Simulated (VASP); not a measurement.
# AsPb (F-43m) in VASP: relaxation of cell and atoms with PBE

Aim: the relaxation of cell and atoms of AsPb with PBE.

Program: VASP 6.6.1. These are calculated values, not measurements. Logs are shortened: lines on timing, memory, paths and dates and some standing lists are left out, and cuts for length are marked.

### 1 The cell of the first run

It takes space group F-43m (No. 216, cubic). The conventional cell has a = 6.236 Å, b = 6.236 Å, c = 6.236 Å, α = 90.00°, β = 90.00°, γ = 90.00°. As (site symmetry -43m) has 4 Pb at 2.70 Å within 3.6 Å. Pb (site symmetry -43m) has 4 As at 2.70 Å within 3.6 Å.

The cell was generated, and may not be a known phase.

### 2 Relaxation of cell and atoms, PBE

The input, INCAR:

```
SYSTEM = AsPb
  ALGO = Normal
  EDIFF = 1E-7
  EDIFFG = -0.04
  ENCUT = 500
  GGA = PE
  GGA_COMPAT = .False.
  IBRION = 2
  ISIF = 3
  ISMEAR = 0
  LASPH = .True.
  LCHARG = .False.
  LREAL = .False.
  LWAVE = .False.
  NELM = 120
  NELMIN = 4
  NSW = 90
  PREC = Accurate
  SIGMA = 0.1
```

The input, KPOINTS:

```
k-points
0
Gamma
  6 6 6
  0 0 0
```

The input, POSCAR:

```
AsPb
1.0
    0.0000000000      3.1181310600      3.1181310600
    3.1181310600      0.0000000000      3.1181310600
    3.1181310600      3.1181310600      0.0000000000
As Pb
1 1
Direct
    0.0000000000      0.0000000000      0.0000000000
    0.7500000000      0.7500000000      0.7500000000
```

Potentials or basis: VASP PAW PBE potentials, release 64 (As, Pb_d).

Started as:

```console
cat potpaw_PBE.64/As/POTCAR potpaw_PBE.64/Pb_d/POTCAR > POTCAR
mpirun -np 1 vasp_std > vasp.out
```

OUTCAR:

```text
SYSTEM = AsPb
   EDIFF = 1E-7
   EDIFFG = -0.04
   ENCUT = 500
   GGA = PE
   IBRION = 2
   ISIF = 3
   ISMEAR = 0
   LASPH = .True.
   LREAL = .False.
   NELM = 120
   NELMIN = 4
   NSW = 90
   PREC = Accurate

 ion  position               nearest neighbor table
   1  0.000  0.000  0.000-   2 2.70   2 2.70   2 2.70   2 2.70
   2  0.750  0.750  0.750-   1 2.70   1 2.70   1 2.70   1 2.70

  LATTYP: Found a face centered cubic cell.
 ALAT       =     6.2362621200

  Lattice vectors:

 A1 = (   0.0000000000,   3.1181310600,   3.1181310600)
 A2 = (   3.1181310600,   0.0000000000,   3.1181310600)
 A3 = (   3.1181310600,   3.1181310600,   0.0000000000)

Analysis of symmetry for initial positions (statically):
=====================================================================
 Subroutine PRICEL returns:
 Original cell was already a primitive cell.

 Routine SETGRP: Setting up the symmetry group for a
 face centered cubic supercell.

 Subroutine GETGRP returns: Found 24 space group operations
 (whereof 24 operations were pure point group operations)
 out of a pool of 48 trial point group operations.

The static configuration has the point symmetry T_d .

Analysis of symmetry for dynamics (positions and initial velocities):
=====================================================================
 Subroutine PRICEL returns:
 Original cell was already a primitive cell.

 Routine SETGRP: Setting up the symmetry group for a
 face centered cubic supercell.

 Subroutine GETGRP returns: Found 24 space group operations
 (whereof 24 operations were pure point group operations)
 out of a pool of 48 trial point group operations.

The dynamic configuration has the point symmetry T_d .

 Subroutine INISYM returns: Found 24 space group operations
 (whereof 24 operations are pure point group operations),
 and found     1 'primitive' translations

----------------------------------------------------------------------------------------

                                     Primitive cell

  volume of cell :      60.6336

  direct lattice vectors                    reciprocal lattice vectors
     0.000000000  3.118131060  3.118131060    -0.160352464  0.160352464  0.160352464
     3.118131060  0.000000000  3.118131060     0.160352464 -0.160352464  0.160352464
     3.118131060  3.118131060  0.000000000     0.160352464  0.160352464 -0.160352464

  length of vectors
     4.409703234  4.409703234  4.409703234     0.277738616  0.277738616  0.277738616

  position of ions in fractional coordinates (direct lattice)
[... 64 lines left out ...]
   ISPIN  =      1    spin polarized calculation?
   LNONCOLLINEAR =      F non collinear calculations
   LSORBIT =      F    spin-orbit coupling
   LASPH  =      T    aspherical Exc in radial PAW
   ENCUT  =  500.0 eV  36.75 Ry    6.06 a.u.   8.04  8.04  8.04*2*pi/ulx,y,z
   NELM   =    120;   NELMIN=  4; NELMDL= -5     # of ELM steps
   EDIFF  = 0.1E-06   stopping-criterion for ELM
   LREAL  =      F    real-space projection
   EDIFFG = -.4E-01   stopping-criterion for IOM
   NSW    =     90    number of steps for IOM
   IBRION =      2    ionic relax: 0-MD 1-quasi-New 2-CG
   NFREE  =      1    steps in history (QN), initial steepest desc. (CG)
   ISIF   =      3    stress and relaxation
   ISYM   =      2    0-nonsym 1-usesym 2-fastsym
   POTIM  = 0.5000    time-step for ionic-motion
   TEBEG  =    0.0;   TEEND  =   0.0 temperature during run
   PSTRESS=    0.0 pullay stress
   NELECT =      19.0000    total number of electrons
   NUPDOWN=      -1.0000    fix difference up-down
   EMIN   =  10.00;   EMAX   =-10.00  energy-range for DOS
   EFERMI =   0.00;   METHOD = LEGACY
   ISMEAR =     0;   SIGMA  =   0.10  broadening in eV -4-tet -1-fermi 0-gaus
   EFERMI_NEDOS =   21; number of points for ismear=-14 and -15
   IALGO  =     38    algorithm
   IMIX   =      4    mixing-type and parameters
     AMIX     =   0.40;   BMIX     =  1.00
     AMIX_MAG =   1.60;   BMIX_MAG =  1.00
  volume/ion in A,a.u.               =      30.32       204.59
  Fermi-wavevector in a.u.,A,eV,Ry     =   1.111958  2.101296 16.822928  1.236450
  Thomas-Fermi vector in A             =   2.248527
   LORBIT       =      0    0 simple, 1 ext, 2 COOP (PROOUT), +10 PAW based schemes
   GGA     = PE    functional components
   LHFCALC =     F    Hartree Fock is set to
   AEXX    =    0.0000 exact exchange contribution
   IVDW    =     0    specifies the selected vdW correction
   LEPSILON=     F    determine dielectric tensor
   LRPA    =     F    only Hartree local field effects (RPA)
 conjugate gradient relaxation of ions
 non-spin polarized calculation
 Gauss-broadening in eV      SIGMA  =   0.10
  energy-cutoff  :      500.00
  volume of cell :       60.63
 maximum number of plane-waves:      1572
   NGX = 17   NGY = 17   NGZ = 17

--------------------------------------- Ionic step        1  -------------------------------------------

 number of electron      19.0000000 magnetization

 Free energy of the ion-electron system (eV)
  ---------------------------------------------------
  ext. energy  EPLUGINS =         0.00000000
  ---------------------------------------------------
  free energy    TOTEN  =        -7.55327112 eV

  energy without entropy =       -7.54383097  energy(sigma->0) =       -7.54855104

------------------------ aborting loop because EDIFF is reached ----------------------------------------

  FORCE on cell =-STRESS in cart. coord.  units (eV):
  Direction    XX          YY          ZZ          XY          YZ          ZX
  --------------------------------------------------------------------------------------
  -------------------------------------------------------------------------------------
  Total        3.8261556      3.8261556      3.8261556     -0.0000000      0.0000000     -0.0000000
  in kB      101.1020854    101.1020854    101.1020854     -0.0000000      0.0000000     -0.0000000
  external PRESSURE =     101.1020854 kB  Pullay stress =       0.0000000 kB
[... 59 lines left out ...]
--------------------------------------- Ionic step        3  -------------------------------------------

 number of electron      19.0000011 magnetization

 Free energy of the ion-electron system (eV)
  ---------------------------------------------------
  ext. energy  EPLUGINS =         0.00000000
  ---------------------------------------------------
  free energy    TOTEN  =        -7.90181559 eV

  energy without entropy =       -7.89788871  energy(sigma->0) =       -7.89985215

 E-fermi :   3.2299     XC(G=0):  -8.1659

 val. band max:        3.1527404112   @ k =   0.3333   0.1667   0.0000
 cond. band min:       3.3348967808   @ k =   0.5000   0.5000   0.0000
 fundamental gap:      0.1821563696
 Fermi energy:         3.2298871428

 k-point     1 :       0.0000    0.0000    0.0000
  band No.  band energies     occupation
      1     -13.6902      2.00000
      2     -13.6902      2.00000
      3     -13.6902      2.00000
      4     -13.6429      2.00000
      5     -13.6429      2.00000
      6      -8.7052      2.00000
      7      -1.8826      2.00000
      8       2.2930      2.00000
      9       2.2930      2.00000
     10       2.2930      2.00000
     11       5.2926      0.00000
     12       5.2926      0.00000
     13       5.2926      0.00000
[... 267 lines left out ...]
  FREE ENERGIE OF THE ION-ELECTRON SYSTEM (eV)
  ---------------------------------------------------
  free  energy   TOTEN  =        -7.9018155944 eV

  energy  without entropy=       -7.8978887119  energy(sigma->0) =       -7.89985215

 reached required accuracy - stopping structural energy minimisation
```

OSZICAR:

```text
N       E                     dE             d eps       ncg     rms          rms(c)
DAV:   1     0.138165699047E+03    0.13817E+03   -0.91790E+03   416   0.141E+03
DAV:   2     0.253165842748E+01   -0.13563E+03   -0.13343E+03   421   0.339E+02
DAV:   3    -0.750344363526E+01   -0.10035E+02   -0.97810E+01   551   0.975E+01
[... 32 lines left out ...]
DAV:   6    -0.790181709102E+01   -0.26642E-04   -0.11908E-04   542   0.140E-01    0.131E-02
DAV:   7    -0.790181417235E+01    0.29187E-05   -0.34252E-05   416   0.344E-02    0.396E-03
DAV:   8    -0.790181414412E+01    0.28232E-07   -0.37772E-06   487   0.132E-02    0.223E-03
DAV:   9    -0.790181561784E+01   -0.14737E-05   -0.17307E-06   481   0.103E-02    0.911E-04
DAV:  10    -0.790181559440E+01    0.23440E-07   -0.32635E-08   318   0.241E-03
   3 F= -.79018156E+01 E0= -.78998522E+01  d E =-.348544E+00
```

CONTCAR:

```text
AsPb
   1.00000000000000
    -0.0000000000000000    3.3243603614290240    3.3243603614290240
     3.3243603614290240    0.0000000000000000    3.3243603614290240
     3.3243603614290240    3.3243603614290240    0.0000000000000000
  As              Pb
     1     1
Direct
     0.0000000000000000    0.0000000000000000    0.0000000000000000
     0.7500000000000000    0.7500000000000000    0.7500000000000000

  0.00000000E+00  0.00000000E+00  0.00000000E+00
  0.00000000E+00  0.00000000E+00  0.00000000E+00
```

Run time: 39 s. Hardware: 1 thread of Intel Xeon 8481C, shared host; peak memory 0.19 GiB.

What came out:

| Item | Value |
| --- | --- |
| Free energy | -7.9018 eV |
| Relaxed volume | 36.74 Å³/atom |
| Relaxed cell | a = 4.701 Å, b = 4.701 Å, c = 4.701 Å, α = 60.00°, β = 60.00°, γ = 60.00° |
| Space group after relaxing (to 0.1 Å) | F-43m (No. 216) |
| Energy gained by relaxing | 174.3 meV/atom |
| Ionic steps | 3 |
| Pressure after relaxing | 0.0 GPa |
| Band gap on the k mesh | zero (an odd number of electrons rules out a gap without spin polarisation) |

Step by step:
| step | energy change (eV) | largest force (eV/Å) | pressure (GPa) | volume (Å³) |
| --- | --- | --- | --- | --- |
| 1 | 0.0000 | 0.0000 | 10.11 | 60.63 |
| 2 | -0.3093 | 0.0000 | -2.16 | 79.02 |
| 3 | -0.3485 | 0.0000 | 0.05 | 73.48 |

Final structure:
```xyz
2
Lattice="0.0000 3.3244 3.3244 3.3244 0.0000 3.3244 3.3244 3.3244 0.0000" Properties=species:S:1:pos:R:3 pbc="T T T"
As    0.0000    0.0000    0.0000
Pb    4.9865    4.9865    4.9865
```

Caveat: the volume moved by over 15 % at a fixed basis, so the end points are rough; spin-orbit coupling is left out, which moves the levels of the heavy elements; an odd number of electrons without spin polarisation forces a metal; a magnetic or distorted state may lie lower.

The gap in the log of VASP goes by the Fermi energy; the results here count the filled bands.